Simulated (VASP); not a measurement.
# SrCl2 (Fm-3m) in VASP: a series of runs, part 3 of 3

VASP 6.6.1.

**6. Single point, PBE**

File INCAR:

```
ALGO = Normal
EDIFF = 1E-6
ENCUT = 500
GGA = PE
GGA_COMPAT = F
ISIF = 2
ISMEAR = 0
LASPH = T
LCHARG = F
LREAL = F
LWAVE = F
NBANDS = 19
NELM = 120
PREC = Accurate
SIGMA = 0.01
```

File KPOINTS:

```
k-points
0
Gamma
  6 6 6
```

File POSCAR:

```
SrCl2
1.0
    0.0000000000      3.4976509413      3.4976509413
    3.4976509413      0.0000000000      3.4976509413
    3.4976509413      3.4976509413      0.0000000000
Sr Cl
1 2
Direct
    0.0000000000      0.0000000000      0.0000000000
    0.2500000000      0.2500000000      0.2500000000
    0.7500000000      0.7500000000      0.7500000000
```

Potentials or basis: VASP PAW PBE potentials, release 64 (Sr_sv, Cl).

Command:

```bash
cat potpaw_PBE.64/Sr_sv/POTCAR potpaw_PBE.64/Cl/POTCAR > POTCAR
mpirun -np 1 vasp_std > vasp.out
```

Wall time 45 s (1 thread of Intel Xeon 8259CL, shared host); peak memory 0.21 GiB.

The run converged. Its results:

| Item | Value |
| --- | --- |
| Free energy | -12.7861 eV |
| Pressure | 0.8 GPa |
| Band gap on the k mesh | 5.31 eV, indirect (least direct gap 5.51 eV) |

Levels at points of the mesh, in eV from the valence-band top:
| k point | band 10 | band 11 | band 12 | band 13 | band 14 | band 15 |
| --- | --- | --- | --- | --- | --- | --- |
| (0.00, 0.00, 0.00) | -0.33 | -0.33 | -0.33 | 5.31 | 6.10 | 6.10 |
| (0.50, 0.00, 0.00) | -1.30 | -1.04 | -1.04 | 6.70 | 6.70 | 7.48 |
| (0.50, 0.50, 0.00) | -0.40 | -0.40 | 0.00 | 5.51 | 7.02 | 7.58 |

A k mesh can miss the band edges.

**7. Single point, r2SCAN**

POSCAR is that of step 6.

File INCAR.step1:

```
PREC = Accurate
ENCUT = 550
ISMEAR = 0
SIGMA = 0.01
LREAL = F
LASPH = T
NELM = 120
NBANDS = 19
GGA = PE
ALGO = Normal
EDIFF = 1E-5
LWAVE = T
LCHARG = F
GGA_COMPAT = F
```

File INCAR.step2:

```
PREC = Accurate
ENCUT = 550
EDIFF = 1E-6
ISMEAR = 0
SIGMA = 0.01
LREAL = F
LASPH = T
NELM = 120
ALGO = Normal
ISIF = 2
LWAVE = F
LCHARG = F
METAGGA = R2SCAN
LMIXTAU = T
NBANDS = 19
ISTART = 1
GGA_COMPAT = F
```

File KPOINTS:

```
Automatic mesh
0
Gamma
  4 4 4
```

Potentials or basis: VASP PAW PBE potentials, release 64 (Sr_sv, Cl).

Command:

```bash
cat potpaw_PBE.64/Sr_sv/POTCAR potpaw_PBE.64/Cl/POTCAR > POTCAR
cp INCAR.step1 INCAR
mpirun -np 1 vasp_std > vasp.out
cp INCAR.step2 INCAR
mpirun -np 1 vasp_std > vasp.out
```

OUTCAR:

```text
PREC = Accurate
   ENCUT = 550
   EDIFF = 1E-6
   ISMEAR = 0
   LREAL = F
   LASPH = T
   NELM = 120
   ISIF = 2
   METAGGA = R2SCAN
   ISTART = 1

 ion  position               nearest neighbor table
   1  0.000  0.000  0.000-   3 3.03   3 3.03   3 3.03   2 3.03   3 3.03   2 3.03   2 3.03   2 3.03

   2  0.250  0.250  0.250-   1 3.03   1 3.03   1 3.03   1 3.03
   3  0.750  0.750  0.750-   1 3.03   1 3.03   1 3.03   1 3.03

  LATTYP: Found a face centered cubic cell.
 ALAT       =     6.9953018826

  Lattice vectors:

 A1 = (   0.0000000000,   3.4976509413,   3.4976509413)
 A2 = (   3.4976509413,   0.0000000000,   3.4976509413)
 A3 = (   3.4976509413,   3.4976509413,   0.0000000000)

Analysis of symmetry for initial positions (statically):
=====================================================================
 Subroutine PRICEL returns:
 Original cell was already a primitive cell.

 Routine SETGRP: Setting up the symmetry group for a
 face centered cubic supercell.

 Subroutine GETGRP returns: Found 48 space group operations
 (whereof 48 operations were pure point group operations)
 out of a pool of 48 trial point group operations.

The static configuration has the point symmetry O_h .

Analysis of symmetry for dynamics (positions and initial velocities):
=====================================================================
 Subroutine PRICEL returns:
 Original cell was already a primitive cell.

 Routine SETGRP: Setting up the symmetry group for a
 face centered cubic supercell.

 Subroutine GETGRP returns: Found 48 space group operations
 (whereof 48 operations were pure point group operations)
 out of a pool of 48 trial point group operations.

The dynamic configuration has the point symmetry O_h .

[... 97 lines left out ...]
   EFERMI =   0.00;   METHOD = LEGACY
   ISMEAR =     0;   SIGMA  =   0.01  broadening in eV -4-tet -1-fermi 0-gaus
   EFERMI_NEDOS =   21; number of points for ismear=-14 and -15
   IALGO  =     38    algorithm
   IMIX   =      4    mixing-type and parameters
     AMIX     =   0.40;   BMIX     =  1.00
     AMIX_MAG =   1.60;   BMIX_MAG =  1.00
  volume/ion in A,a.u.               =      28.53       192.50
  Fermi-wavevector in a.u.,A,eV,Ry     =   1.071582  2.024997 15.623409  1.148288
  Thomas-Fermi vector in A             =   2.207327
   LORBIT       =      0    0 simple, 1 ext, 2 COOP (PROOUT), +10 PAW based schemes
   METAGGA = R2SCAN    functional components
   LHFCALC =     F    Hartree Fock is set to
   AEXX    =    0.0000 exact exchange contribution
   IVDW    =     0    specifies the selected vdW correction
   LEPSILON=     F    determine dielectric tensor
   LRPA    =     F    only Hartree local field effects (RPA)
 non-spin polarized calculation
 Gauss-broadening in eV      SIGMA  =   0.01
  energy-cutoff  :      550.00
  volume of cell :       85.58
 maximum number of plane-waves:      2525
 NGX is ok and might be reduce to    40
   NGX = 19   NGY = 19   NGZ = 19

 number of electron      24.0000002 magnetization

 Free energy of the ion-electron system (eV)
  ---------------------------------------------------
  ext. energy  EPLUGINS =         0.00000000
  ---------------------------------------------------
  free energy    TOTEN  =       -35.69792303 eV

  energy without entropy =      -35.69792303  energy(sigma->0) =      -35.69792303

 E-fermi :  -0.1364     XC(G=0):  -8.7307

 val. band max:       -0.2734238000   @ k =   0.5000   0.5000   0.0000
 cond. band min:       5.6638090748   @ k =   0.0000   0.0000   0.0000
 fundamental gap:      5.9372328747
 Fermi energy:        -0.1363612836

 k-point     1 :       0.0000    0.0000    0.0000
  band No.  band energies     occupation
      1     -34.2497      2.00000
      2     -15.6163      2.00000
      3     -15.6163      2.00000
      4     -15.6163      2.00000
      5     -14.1354      2.00000
      6     -13.2770      2.00000
[... 153 lines left out ...]
      6     -13.4622      2.00000
[... 11 lines left out ...]
     18      10.0460      0.00000
     19      10.7795      0.00000

------------------------ aborting loop because EDIFF is reached ----------------------------------------

  FORCE on cell =-STRESS in cart. coord.  units (eV):
  Direction    XX          YY          ZZ          XY          YZ          ZX
  --------------------------------------------------------------------------------------
  -------------------------------------------------------------------------------------
  Total        0.0256594      0.0256594      0.0256594     -0.0000000     -0.0000000     -0.0000000
  in kB        0.4803948      0.4803948      0.4803948     -0.0000000     -0.0000000     -0.0000000
  external PRESSURE =       0.4803948 kB  Pullay stress =       0.0000000 kB

 VOLUME and BASIS-vectors are now :
 -----------------------------------------------------------------------------
  energy-cutoff  :      550.00
  volume of cell :       85.58
      direct lattice vectors                 reciprocal lattice vectors
     0.000000000  3.497650941  3.497650941    -0.142953087  0.142953087  0.142953087
     3.497650941  0.000000000  3.497650941     0.142953087 -0.142953087  0.142953087
     3.497650941  3.497650941  0.000000000     0.142953087  0.142953087 -0.142953087

 POSITION                                       TOTAL-FORCE (eV/Angst)
 -----------------------------------------------------------------------------------
      0.00000      0.00000      0.00000         0.000000     -0.000000     -0.000000
      1.74883      1.74883      1.74883        -0.000000     -0.000000      0.000000
      5.24648      5.24648      5.24648         0.000000      0.000000     -0.000000
 -----------------------------------------------------------------------------------
    total drift:                               -0.000000     -0.000000      0.000000

  FREE ENERGIE OF THE ION-ELECTRON SYSTEM (eV)
  ---------------------------------------------------
  free  energy   TOTEN  =       -35.6979230284 eV

  energy  without entropy=      -35.6979230284  energy(sigma->0) =      -35.69792303
```

OUTCAR.step1:

```text
PREC = Accurate
   ENCUT = 550
   ISMEAR = 0
   LREAL = F
[... 384 lines left out ...]
      0.00000      0.00000      0.00000         0.000000      0.000000     -0.000000
      1.74883      1.74883      1.74883         0.000000     -0.000000      0.000000
      5.24648      5.24648      5.24648        -0.000000      0.000000     -0.000000
 -----------------------------------------------------------------------------------
    total drift:                               -0.000000     -0.000000      0.000000

  FREE ENERGIE OF THE ION-ELECTRON SYSTEM (eV)
  ---------------------------------------------------
  free  energy   TOTEN  =       -12.7865655593 eV

  energy  without entropy=      -12.7865655593  energy(sigma->0) =      -12.78656556
```

Run time: 2.3 min. Hardware: 1 thread of Intel Xeon 8259CL, shared host; peak memory 0.25 GiB.

What came out:

- Free energy: -35.6979 eV
- Pressure: 0.0 GPa
- Band gap on the k mesh: 5.94 eV, indirect (least direct gap 5.99 eV)

Levels at points of the mesh, in eV from the valence-band top:
| k point | band 8 | band 9 | band 10 | band 11 | band 12 | band 13 | band 14 | band 15 | band 16 | band 17 |
| --- | --- | --- | --- | --- | --- | --- | --- | --- | --- | --- |
| (0.00, 0.00, 0.00) | -2.12 | -2.12 | -0.34 | -0.34 | -0.34 | 5.94 | 6.69 | 6.69 | 9.61 | 9.61 |
| (0.50, 0.00, 0.00) | -1.56 | -1.47 | -1.33 | -1.06 | -1.06 | 7.29 | 7.29 | 8.22 | 8.23 | 9.31 |
| (0.50, 0.50, 0.00) | -1.90 | -1.90 | -0.39 | -0.39 | 0.00 | 5.99 | 7.77 | 8.20 | 8.68 | 8.68 |

Caveat: the PAW data sets were made with another functional, which shifts forces and pressure a little. A k mesh can miss the band edges.

**8. Summary**

| level | potentials or basis | k mesh | cutoff (eV) | gap on the mesh (eV) | pressure (GPa) |
| --- | --- | --- | --- | --- | --- |
| PBEsol | VASP PAW PBE potentials, release 64 (Sr_sv, Cl) | 2 × 2 × 2 | 500 | 5.09 | -1.0 |
| r2SCAN | VASP PAW PBE potentials, release 64 (Sr_sv, Cl) | 2 × 2 × 2 | 550 | 5.93 | 0.3 |
| PBE | VASP PAW PBE potentials, release 64 (Sr_sv, Cl) | 4 × 4 × 4 | 500 | 5.31 | 0.8 |
| LDA | VASP PAW LDA potentials, release 64 (Sr_sv, Cl) | 4 × 4 × 4 | 500 | 4.86 | -3.0 |
| PBE | VASP PAW PBE potentials, release 64 (Sr_sv, Cl) | 6 × 6 × 6 | 500 | 5.31 | 0.8 |
| r2SCAN | VASP PAW PBE potentials, release 64 (Sr_sv, Cl) | 4 × 4 × 4 | 550 | 5.94 | 0.0 |

Alike in all rows: task single point; no spin polarisation; cell as given; smearing gaussian 0.01 eV.

Caveats: some runs use coarse meshes; the PAW data sets were made with another functional, which shifts forces and pressure a little (some runs).

Total energies depend on the potentials used, so only differences within one code and one set of settings carry meaning.
